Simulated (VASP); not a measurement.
# La2O (P4/mmm) in VASP: vibrations by perturbation theory with PBE

Aim: the vibrations by perturbation theory of La2O with PBE.

All numbers are computed with VASP 6.6.1; they aren't measurements. Logs are shortened: lines on timing, memory, paths and dates and some standing lists are left out, and cuts for length are marked.

**1. The cell of the first run**

The structure is tetragonal, space group P4/mmm (No. 123). The conventional cell has a = 3.676 Å, b = 3.676 Å, c = 5.154 Å, α = 90.00°, β = 90.00°, γ = 90.00°. La (site symmetry 4/mmm) has 4 O at 2.60 Å within 3.4 Å. Within 3.4 Å of La (site symmetry 4/mmm) lie 2 O at 2.58 Å. O (site symmetry 4/mmm) has 6 La at 2.58 to 2.60 Å within 3.4 Å.

**2. Vibrations by perturbation theory, PBE**

INCAR reads:

```
SYSTEM = La2O
  PREC = Accurate
  ENCUT = 520
  EDIFF = 1E-8
  ISMEAR = 0
  SIGMA = 0.1
  LREAL = .False.
  LASPH = .True.
  NELM = 60
  ALGO = Normal
  ISIF = 2
  LWAVE = .False.
  LCHARG = .False.
  GGA = PE
  IBRION = 8
  NSW = 1
```

KPOINTS reads:

```
Automatic mesh
0
Gamma
  10 10 8
  0 0 0
```

POSCAR reads:

```
La2O
1.0
    3.6764984576      0.0000000000      0.0000000000
    0.0000000000      3.6764984576      0.0000000000
    0.0000000000      0.0000000000      5.1536400946
La O
2 1
Direct
    0.5000000000      0.5000000000      0.5000000000
    0.0000000000      0.0000000000      0.0000000000
    0.0000000000      0.0000000000      0.5000000000
```

Potentials or basis: VASP PAW PBE potentials, release 64 (La, O).

The run is started by

```bash
cat potpaw_PBE.64/La/POTCAR potpaw_PBE.64/O/POTCAR > POTCAR
mpirun -np 1 vasp_std > vasp.out
```

OUTCAR:

```text
SYSTEM = La2O
   PREC = Accurate
   ENCUT = 520
   EDIFF = 1E-8
   ISMEAR = 0
   LREAL = .False.
   LASPH = .True.
   NELM = 60
   ISIF = 2
   GGA = PE
   IBRION = 8
   NSW = 1

 ion  position               nearest neighbor table
   1  0.500  0.500  0.500-   3 2.60   3 2.60   3 2.60   3 2.60   2 3.66   2 3.66   2 3.66   2 3.66
                             2 3.66   2 3.66   2 3.66   2 3.66
   2  0.000  0.000  0.000-   3 2.58   3 2.58   1 3.66   1 3.66   1 3.66   1 3.66   1 3.66   1 3.66
                             1 3.66   1 3.66
   3  0.000  0.000  0.500-   2 2.58   2 2.58   1 2.60   1 2.60   1 2.60   1 2.60

  LATTYP: Found a simple tetragonal cell.
 ALAT       =     3.6764984576
 C/A-ratio  =     1.4017794796

  Lattice vectors:

 A1 = (   3.6764984576,   0.0000000000,   0.0000000000)
 A2 = (   0.0000000000,   3.6764984576,   0.0000000000)
 A3 = (   0.0000000000,   0.0000000000,   5.1536400946)

Analysis of symmetry for initial positions (statically):
=====================================================================
 Subroutine PRICEL returns:
 Original cell was already a primitive cell.

 Routine SETGRP: Setting up the symmetry group for a
 simple tetragonal supercell.

 Subroutine GETGRP returns: Found 16 space group operations
 (whereof 16 operations were pure point group operations)
 out of a pool of 16 trial point group operations.

The static configuration has the point symmetry D_4h.

Analysis of symmetry for dynamics (positions and initial velocities):
=====================================================================
 Subroutine PRICEL returns:
 Original cell was already a primitive cell.

 Routine SETGRP: Setting up the symmetry group for a
 simple tetragonal supercell.

 Subroutine GETGRP returns: Found 16 space group operations
[... 686 lines left out ...]
     0.000000000  0.000000000  5.153640095     0.000000000  0.000000000  0.194037609

 POSITION                                       TOTAL-FORCE (eV/Angst)
 -----------------------------------------------------------------------------------
      1.83825      1.83825      2.57682         0.000000      0.000000      0.000000
      0.00000      0.00000      0.00000         0.000000      0.000000      0.000000
      0.00000      0.00000      2.57682         0.000000      0.000000      0.000000
 -----------------------------------------------------------------------------------
    total drift:                               -0.000000      0.000000      0.000000

  FREE ENERGIE OF THE ION-ELECTRON SYSTEM (eV)
  ---------------------------------------------------
  free  energy   TOTEN  =       -20.3427780340 eV

  energy  without entropy=      -20.3253388040  energy(sigma->0) =      -20.33405842

[... ionic steps 2 to 9 ...]

--------------------------------------- Ionic step       10  -------------------------------------------

------------------------ aborting loop because EDIFF is reached ----------------------------------------

[... ionic steps 11 to 11 ...]

--------------------------------------- Ionic step       12  -------------------------------------------

 Free energy of the ion-electron system (eV)
  ---------------------------------------------------
  ---------------------------------------------------
  free energy    TOTEN  =        -0.37548963 eV

  energy without entropy =       -0.37548962

------------------------ aborting loop because EDIFF is reached ----------------------------------------

 INTERNAL STRAIN TENSOR  FOR ION    3  DIRECTION 3   (eV/Angst):
 -----------------------------------------------------------------------------
    -0.04096  0.00000  0.00000
     0.00000 -0.04096 -0.00000
     0.00000 -0.00000  0.03679

 INTERNAL STRAIN TENSOR FOR ION    3 for displacements in x,y,z  (eV/Angst):
          X           Y           Z          XY          YZ          ZX
  --------------------------------------------------------------------------------
  x     0.00000     0.00000     0.00000     0.00000     0.00000     0.00000
  y     0.00000     0.00000     0.00000     0.00000     0.00000     0.00000
  z     0.00000     0.00000     0.00000     0.00000     0.00000     0.00000

 SECOND DERIVATIVES (NOT SYMMETRIZED)
 ------------------------------------
               1X          1Y          1Z          2X          2Y          2Z          3X          3Y          3Z
  1X    -3.954037    0.000000    0.000000    1.574423    0.000000    0.000000    2.379615    0.000000    0.000000
  1Y     0.000000   -3.954037    0.000000    0.000000    1.574423    0.000000    0.000000    2.379615    0.000000
  1Z     0.000000    0.000000   -3.322659    0.000000   -0.000000    1.825713    0.000000    0.000000    1.496946
  2X     1.622346    0.000000    0.000000   -3.412878    0.000000    0.000000    1.790532    0.000000    0.000000
  2Y     0.000000    1.622346    0.000000    0.000000   -3.412878    0.000000    0.000000    1.790532    0.000000
  2Z    -0.000000   -0.000000    1.859292   -0.000000   -0.000000   -4.304885   -0.000000    0.000000    2.445593
  3X     2.402793    0.000000    0.000000    1.778342    0.000000    0.000000   -4.181135    0.000000    0.000000
  3Y     0.000000    2.402793    0.000000    0.000000    1.778342    0.000000    0.000000   -4.181135    0.000000
  3Z     0.000000    0.000000    1.531919   -0.000000    0.000000    2.432492    0.000000   -0.000000   -3.964411

 Eigenvectors and eigenvalues of the dynamical matrix
 ----------------------------------------------------

   1 f  =    8.223400 THz    51.669146 2PiTHz  274.303098 cm-1    34.009234 meV
             X         Y         Z           dx          dy          dz
      1.838249  1.838249  2.576820    -0.000719    0.192206    0.000000
      0.000000  0.000000  0.000000    -0.000513    0.137115    0.000000
      0.000000  0.000000  2.576820     0.003637   -0.971721   -0.000000
[... 43 lines left out ...]
   9 f/i=    0.018427 THz     0.115781 2PiTHz    0.614661 cm-1     0.076208 meV
             X         Y         Z           dx          dy          dz
      1.838249  1.838249  2.576820     0.691736   -0.011988    0.000000
      0.000000  0.000000  0.000000     0.683230   -0.011841    0.000000
      0.000000  0.000000  2.576820     0.233232   -0.004042    0.000000

--------------------------------------------------------------------------------------------------------

 ELASTIC MODULI CONTR FROM IONIC RELAXATION (kBar)
 Direction    XX          YY          ZZ          XY          YZ          ZX
 --------------------------------------------------------------------------------
 XX           0.0000      0.0000      0.0000      0.0000      0.0000      0.0000
 YY           0.0000      0.0000      0.0000      0.0000      0.0000      0.0000
 ZZ           0.0000      0.0000      0.0000      0.0000      0.0000      0.0000
 XY           0.0000      0.0000      0.0000      0.0000      0.0000      0.0000
 YZ           0.0000      0.0000      0.0000      0.0000      0.0000      0.0000
 ZX           0.0000      0.0000      0.0000      0.0000      0.0000      0.0000
 --------------------------------------------------------------------------------
```

OSZICAR:

```text
N       E                     dE             d eps       ncg     rms          rms(c)
DAV:   1     0.328673963765E+03    0.32867E+03   -0.10389E+04  3780   0.230E+03
DAV:   2     0.457250590582E+02   -0.28295E+03   -0.27890E+03  6468   0.383E+02
DAV:   3    -0.165165416498E+02   -0.62242E+02   -0.58997E+02  6544   0.221E+02
[... 210 lines left out ...]
RMM:  15    -0.375489528986E+00    0.16236E-06   -0.22787E-07  8487   0.327E-03    0.265E-05
RMM:  16    -0.375489636149E+00   -0.10716E-06   -0.17701E-07  8466   0.321E-03    0.475E-06
RMM:  17    -0.375489613419E+00    0.22730E-07   -0.94594E-08  8651   0.318E-03    0.655E-06
RMM:  18    -0.375489630538E+00   -0.17119E-07   -0.20052E-07  8518   0.316E-03    0.209E-05
RMM:  19    -0.375489630015E+00    0.52262E-09    0.77019E-08  8713   0.314E-03    0.284E-05
 Linear response finished
```

stdout:

```text
POSCAR found type information on POSCAR LaO
 POSCAR found :  2 types and       3 ions
 scaLAPACK will be used
 LDA part: xc-table for (Slater+PW92), standard interpolation
 POSCAR, INCAR and KPOINTS ok, starting setup
 FFT: planning ... GRIDC
 FFT: planning ... GRID_SOFT
 FFT: planning ... GRID
 WAVECAR not read
 entering main loop
 Linear response reoptimize wavefunctions to high precision
 Linear response DOF=           6
 Linear response progress:
 first order change of Fermi-energy  -0.32873E-04
 force on displaced ion       1 direction 1 :  -3.954   0.000   0.000
 Linear response progress:
 first order change of Fermi-energy   0.75936E-03
 force on displaced ion       1 direction 3 :  -0.000   0.000  -3.323
 Linear response progress:
 first order change of Fermi-energy   0.26111E-04
 force on displaced ion       2 direction 1 :  -3.413   0.000   0.000
 Linear response progress:
 first order change of Fermi-energy  -0.62073E-03
 force on displaced ion       2 direction 3 :  -0.000   0.000  -4.305
 Linear response progress:
 first order change of Fermi-energy   0.20148E-04
 force on displaced ion       3 direction 1 :  -4.181   0.000   0.000
 Linear response progress:
 first order change of Fermi-energy   0.15653E-03
 force on displaced ion       3 direction 3 :  -0.000  -0.000  -3.964
 Linear response finished
```

Run time: 61 min. Hardware: 1 thread of Intel Xeon Platinum 8259CL at 2.50GHz (Skylake/Cascade Lake), shared host; peak memory 0.63 GiB.

Results:

```yaml
Highest_phonon_frequency_at_Γ_LO-TO_splitting_left_out: 274 cm⁻¹
```

Phonon frequencies in cm⁻¹ (negative: imaginary):
| q point | frequencies |
| --- | --- |
| (0.000, 0.000, 0.000) | -1 -1 -1 101 101 104 267 274 274 |

Caveat: spin-orbit coupling is left out, which moves the levels of the heavy elements.
